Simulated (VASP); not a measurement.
# Nb2SnSe (R-3m) in VASP: a series of runs

Nb2SnSe is run at these levels: PBE; tasks: single point.

Everything below comes from runs of VASP 6.6.1. Logs are shortened: lines on timing, memory, paths and dates and some standing lists are left out, and cuts for length are marked.

## (1) The cell of the first run

It takes space group R-3m (No. 166, trigonal). The conventional cell has a = 3.769 Å, b = 3.769 Å, c = 20.147 Å, α = 90.00°, β = 90.00°, γ = 120.00°. Within 3.4 Å of Nb (site symmetry 3m) lie 3 Se at 2.52 Å and 3 Sn at 3.01 Å and 3 Nb at 3.36 Å. Sn (site symmetry -3m) has 6 Nb at 3.01 Å and 6 Sn at 3.77 Å and 6 Se at 4.00 Å within 4.1 Å. Se (site symmetry -3m) has 6 Nb at 2.52 Å within 3.3 Å.

The cell was generated, and may not be a known phase.

## (2) Single point, PBE

Contents of INCAR:

```
SYSTEM = Nb2SnSe
PREC = Accurate
ENCUT = 500
EDIFF = 1E-6
ISMEAR = 0
SIGMA = 0.15
LREAL = .FALSE.
LASPH = .TRUE.
NELM = 120
ALGO = Normal
ISIF = 2
LWAVE = .FALSE.
LCHARG = .TRUE.
GGA = PE
LELF = .TRUE.
LVHAR = .TRUE.
NBANDS = 31
GGA_COMPAT = .FALSE.
```

Contents of KPOINTS:

```
Automatic mesh
0
G
  4 4 4
  0 0 0
```

Contents of POSCAR:

```
Nb2SnSe
1.0
    1.8845911842      1.0880692257      6.7156909853
   -1.8845911842      1.0880692257      6.7156909853
    0.0000000000     -2.1761384568      6.7156909844
Nb Sn Se
2 1 1
Direct
    0.7301894479      0.7301894479      0.7301894479
    0.2698105521      0.2698105521      0.2698105521
    0.5000000000      0.5000000000      0.5000000000
    0.0000000000      0.0000000000      0.0000000000
```

Potentials or basis: VASP PAW PBE potentials, release 64 (Nb_sv, Sn_d, Se).

Started as:

```bash
$ cat potpaw_PBE.64/Nb_sv/POTCAR potpaw_PBE.64/Sn_d/POTCAR potpaw_PBE.64/Se/POTCAR > POTCAR
$ mpirun -np 1 vasp_std > vasp.out
```

OUTCAR:

```text
SYSTEM = Nb2SnSe
   PREC = Accurate
   ENCUT = 500
   EDIFF = 1E-6
   ISMEAR = 0
   LREAL = .FALSE.
   LASPH = .TRUE.
   NELM = 120
   ISIF = 2
   GGA = PE

 ion  position               nearest neighbor table
   1  0.730  0.730  0.730-   4 2.52   4 2.52   4 2.52   3 3.01   3 3.01   3 3.01
   2  0.270  0.270  0.270-   4 2.52   4 2.52   4 2.52   3 3.01   3 3.01   3 3.01
   3  0.500  0.500  0.500-   2 3.01   1 3.01   2 3.01   2 3.01   1 3.01   1 3.01
   4  0.000  0.000  0.000-   1 2.52   2 2.52   1 2.52   1 2.52   2 2.52   2 2.52

  LATTYP: Found a trigonal (rhomboedric) cell.
 ALAT       =     7.0594676840
 COS(alpha) =     0.8574653686

  Lattice vectors:

 A1 = (   1.8845911842,   1.0880692257,   6.7156909853)
 A2 = (  -1.8845911842,   1.0880692257,   6.7156909853)
 A3 = (   0.0000000000,  -2.1761384568,   6.7156909844)

Analysis of symmetry for initial positions (statically):
=====================================================================
 Subroutine PRICEL returns:
 Original cell was already a primitive cell.

 Routine SETGRP: Setting up the symmetry group for a
 trigonal (rhombohedral) supercell.

 Subroutine GETGRP returns: Found 12 space group operations
 (whereof 12 operations were pure point group operations)
 out of a pool of 12 trial point group operations.

The static configuration has the point symmetry D_3d.

Analysis of symmetry for dynamics (positions and initial velocities):
=====================================================================
 Subroutine PRICEL returns:
 Original cell was already a primitive cell.

 Routine SETGRP: Setting up the symmetry group for a
 trigonal (rhombohedral) supercell.

 Subroutine GETGRP returns: Found 12 space group operations
 (whereof 12 operations were pure point group operations)
 out of a pool of 12 trial point group operations.

The dynamic configuration has the point symmetry D_3d.

 Subroutine INISYM returns: Found 12 space group operations
 (whereof 12 operations are pure point group operations),
 and found     1 'primitive' translations

----------------------------------------------------------------------------------------

                                     Primitive cell

  volume of cell :      82.6258

  direct lattice vectors                    reciprocal lattice vectors
     1.884591184  1.088069226  6.715690985     0.265309529  0.153176528  0.049635002
    -1.884591184  1.088069226  6.715690985    -0.265309529  0.153176528  0.049635002
     0.000000000 -2.176138457  6.715690984     0.000000000 -0.306353056  0.049635002

  length of vectors
     7.059467684  7.059467684  7.059467684     0.310347915  0.310347915  0.310347915

  position of ions in fractional coordinates (direct lattice)
     0.730189448  0.730189448  0.730189448
     0.269810552  0.269810552  0.269810552
     0.500000000  0.500000000  0.500000000
     0.000000000  0.000000000  0.000000000

  ion indices of the primitive-cell ions
   primitive index   ion index
                 1           1
                 2           2
                 3           3
                 4           4

----------------------------------------------------------------------------------------

 KPOINTS: Automatic mesh

Automatic generation of k-mesh.
 Grid dimensions read from file:
 generate k-points for:    4    4    4

 Generating k-lattice:

  Cartesian coordinates                     Fractional coordinates (reciprocal lattice)
     0.066327382  0.038294132  0.012408750     0.250000000  0.000000000  0.000000000
    -0.066327382  0.038294132  0.012408750     0.000000000  0.250000000  0.000000000
     0.000000000 -0.076588264  0.012408750     0.000000000  0.000000000  0.250000000

  Length of vectors
     0.077586979  0.077586979  0.077586979

  Shift w.r.t. Gamma in fractional coordinates (k-lattice)
     0.000000000  0.000000000  0.000000000

 Subroutine IBZKPT returns following result:
 ===========================================

 Found     13 irreducible k-points:

 Following reciprocal coordinates:
            Coordinates               Weight
  0.000000  0.000000  0.000000      1.000000
  0.250000 -0.000000 -0.000000      6.000000
  0.500000 -0.000000 -0.000000      3.000000
  0.250000  0.250000 -0.000000      6.000000
  0.500000  0.250000  0.000000     12.000000
 -0.250000  0.250000  0.000000      6.000000
  0.500000  0.500000 -0.000000      3.000000
  0.250000  0.250000  0.250000      2.000000
  0.500000  0.250000  0.250000      6.000000
 -0.250000  0.250000  0.250000      6.000000
  0.500000  0.500000  0.250000      6.000000
 -0.250000  0.500000  0.250000      6.000000
  0.500000  0.500000  0.500000      1.000000
   k-points           NKPTS =     13   k-points in BZ     NKDIM =     13   number of bands    NBANDS=     31
   number of dos      NEDOS =    301   number of ions     NIONS =      4
   total plane-waves  NPLWV = 157464
   dimension x,y,z NGX =    54 NGY =   54 NGZ =   54
   dimension x,y,z NGXF=   108 NGYF=  108 NGZF=  108
   ions per type =               2   1   1
   NGX,Y,Z   is equivalent  to a cutoff of  12.72, 12.72, 12.72 a.u.
   NGXF,Y,Z  is equivalent  to a cutoff of  25.43, 25.43, 25.43 a.u.
 SYSTEM =  Nb2SnSe
   PREC   = accura    normal or accurate (medium, high low for compatibility)
   ISTART =      0    job   : 0-new  1-cont  2-samecut
   ICHARG =      2    charge: 1-file 2-atom 10-const
   ISPIN  =      1    spin polarized calculation?
   LNONCOLLINEAR =      F non collinear calculations
   LSORBIT =      F    spin-orbit coupling
   LASPH  =      T    aspherical Exc in radial PAW
   ENCUT  =  500.0 eV  36.75 Ry    6.06 a.u.  12.87 12.87 12.87*2*pi/ulx,y,z
   NELM   =    120;   NELMIN=  2; NELMDL= -5     # of ELM steps
   EDIFF  = 0.1E-05   stopping-criterion for ELM
   LREAL  =      F    real-space projection
   EDIFFG = 0.1E-04   stopping-criterion for IOM
   NSW    =      0    number of steps for IOM
   IBRION =     -1    ionic relax: 0-MD 1-quasi-New 2-CG
   NFREE  =      0    steps in history (QN), initial steepest desc. (CG)
   ISIF   =      2    stress and relaxation
   ISYM   =      2    0-nonsym 1-usesym 2-fastsym
   POTIM  = 0.5000    time-step for ionic-motion
   TEBEG  =    0.0;   TEEND  =   0.0 temperature during run
   PSTRESS=    0.0 pullay stress
   NELECT =      46.0000    total number of electrons
   NUPDOWN=      -1.0000    fix difference up-down
   EMIN   =  10.00;   EMAX   =-10.00  energy-range for DOS
   EFERMI =   0.00;   METHOD = LEGACY
   ISMEAR =     0;   SIGMA  =   0.15  broadening in eV -4-tet -1-fermi 0-gaus
   EFERMI_NEDOS =   21; number of points for ismear=-14 and -15
   IALGO  =     38    algorithm
   IMIX   =      4    mixing-type and parameters
     AMIX     =   0.40;   BMIX     =  1.00
     AMIX_MAG =   1.60;   BMIX_MAG =  1.00
  volume/ion in A,a.u.               =      20.66       139.40
  Fermi-wavevector in a.u.,A,eV,Ry     =   1.346756  2.545000 24.677588  1.813752
  Thomas-Fermi vector in A             =   2.474562
   LORBIT       =      0    0 simple, 1 ext, 2 COOP (PROOUT), +10 PAW based schemes
   GGA     = PE    functional components
   LHFCALC =     F    Hartree Fock is set to
   AEXX    =    0.0000 exact exchange contribution
   IVDW    =     0    specifies the selected vdW correction
   LEPSILON=     F    determine dielectric tensor
   LRPA    =     F    only Hartree local field effects (RPA)
 non-spin polarized calculation
 Gauss-broadening in eV      SIGMA  =   0.15
  energy-cutoff  :      500.00
  volume of cell :       82.63
 maximum number of plane-waves:      2122
 NGX is ok and might be reduce to    54
   NGX = 25   NGY = 25   NGZ = 25

 number of electron      45.9999998 magnetization

 Free energy of the ion-electron system (eV)
  ---------------------------------------------------
  ext. energy  EPLUGINS =         0.00000000
  ---------------------------------------------------
  free energy    TOTEN  =       -27.80074525 eV

  energy without entropy =      -27.77429396  energy(sigma->0) =      -27.78751961

 E-fermi :   9.6912     XC(G=0): -11.3266

 val. band max:        9.6629990026   @ k =   0.2500   0.2500  -0.0000
 cond. band min:       9.7060766088   @ k =   0.5000   0.2500   0.2500
 fundamental gap:      0.0430776063
 Fermi energy:         9.6911968744

 k-point     1 :       0.0000    0.0000    0.0000
  band No.  band energies     occupation
      1     -45.8612      2.00000
      2     -45.8348      2.00000
      3     -22.0851      2.00000
      4     -21.9564      2.00000
      5     -21.9564      2.00000
      6     -21.9199      2.00000
[... 23 lines left out ...]
     30      11.9206      0.00000
     31      16.4546      0.00000

 k-point     2 :       0.2500   -0.0000   -0.0000
  band No.  band energies     occupation
      1     -45.8541      2.00000
      2     -45.8343      2.00000
      3     -22.0861      2.00000
      4     -22.0258      2.00000
      5     -21.9849      2.00000
      6     -21.9440      2.00000
[... 23 lines left out ...]
     30      12.8863      0.00000
     31      14.2535      0.00000

 k-point     3 :       0.5000   -0.0000   -0.0000
  band No.  band energies     occupation
      1     -45.8449      2.00000
      2     -45.8359      2.00000
      3     -22.1263      2.00000
      4     -22.0745      2.00000
      5     -22.0087      2.00000
      6     -21.9341      2.00000
[... 23 lines left out ...]
     30      13.6680      0.00000
     31      14.0697      0.00000

 k-point     4 :       0.2500    0.2500   -0.0000
  band No.  band energies     occupation
      1     -45.8541      2.00000
      2     -45.8343      2.00000
      3     -22.0853      2.00000
      4     -22.0275      2.00000
      5     -21.9849      2.00000
      6     -21.9427      2.00000
[... 261 lines left out ...]
     30      13.0861      0.00000
     31      15.0853      0.00000

 k-point    12 :      -0.2500    0.5000    0.2500
  band No.  band energies     occupation
      1     -45.8449      2.00000
      2     -45.8360      2.00000
      3     -22.1045      2.00000
      4     -22.0608      2.00000
      5     -22.0349      2.00000
      6     -21.9583      2.00000
[... 23 lines left out ...]
     30      13.1831      0.00000
     31      13.3653      0.00000

 k-point    13 :       0.5000    0.5000    0.5000
  band No.  band energies     occupation
      1     -45.8610      2.00000
      2     -45.8350      2.00000
      3     -22.0783      2.00000
      4     -21.9551      2.00000
      5     -21.9551      2.00000
      6     -21.9212      2.00000
[... 23 lines left out ...]
     30      13.4962      0.00000
     31      14.6494      0.00000

------------------------ aborting loop because EDIFF is reached ----------------------------------------

  FORCE on cell =-STRESS in cart. coord.  units (eV):
  Direction    XX          YY          ZZ          XY          YZ          ZX
  --------------------------------------------------------------------------------------
  -------------------------------------------------------------------------------------
  Total       -0.0478285     -0.0478285     -0.0543610      0.0000000      0.0000000     -0.0000000
  in kB       -0.9274311     -0.9274311     -1.0541022      0.0000000      0.0000000     -0.0000000
  external PRESSURE =      -0.9696548 kB  Pullay stress =       0.0000000 kB

 VOLUME and BASIS-vectors are now :
 -----------------------------------------------------------------------------
  energy-cutoff  :      500.00
  volume of cell :       82.63
      direct lattice vectors                 reciprocal lattice vectors
     1.884591184  1.088069226  6.715690985     0.265309529  0.153176528  0.049635002
    -1.884591184  1.088069226  6.715690985    -0.265309529  0.153176528  0.049635002
     0.000000000 -2.176138457  6.715690984     0.000000000 -0.306353056  0.049635002

 POSITION                                       TOTAL-FORCE (eV/Angst)
 -----------------------------------------------------------------------------------
      0.00000     -0.00000     14.71118        -0.000000     -0.000000      0.001895
      0.00000     -0.00000      5.43589        -0.000000      0.000000     -0.001895
      0.00000     -0.00000     10.07354         0.000000      0.000000      0.000000
      0.00000      0.00000      0.00000        -0.000000      0.000000      0.000000
 -----------------------------------------------------------------------------------
    total drift:                               -0.000000     -0.000000      0.000000

  FREE ENERGIE OF THE ION-ELECTRON SYSTEM (eV)
  ---------------------------------------------------
  free  energy   TOTEN  =       -27.8007452508 eV

  energy  without entropy=      -27.7742939606  energy(sigma->0) =      -27.78751961
```

Wall time 3.9 min (1 thread of Intel Xeon 8259CL, shared host); peak memory 0.39 GiB.

Results:

```
Free energy            : -27.8007 eV
Pressure               : -0.1 GPa
Band gap on the k mesh : zero (bands 23 and 24 overlap by 1.11 eV)
```

Caveat: the k points lie up to 0.49 Å⁻¹ apart, too coarse for converged energies and pressures of a metal; spin-orbit coupling is left out, which moves the levels of the heavy elements.

(Continued in part 2 of 2.)

The gap in the log of VASP goes by the Fermi energy; the results here count the filled bands.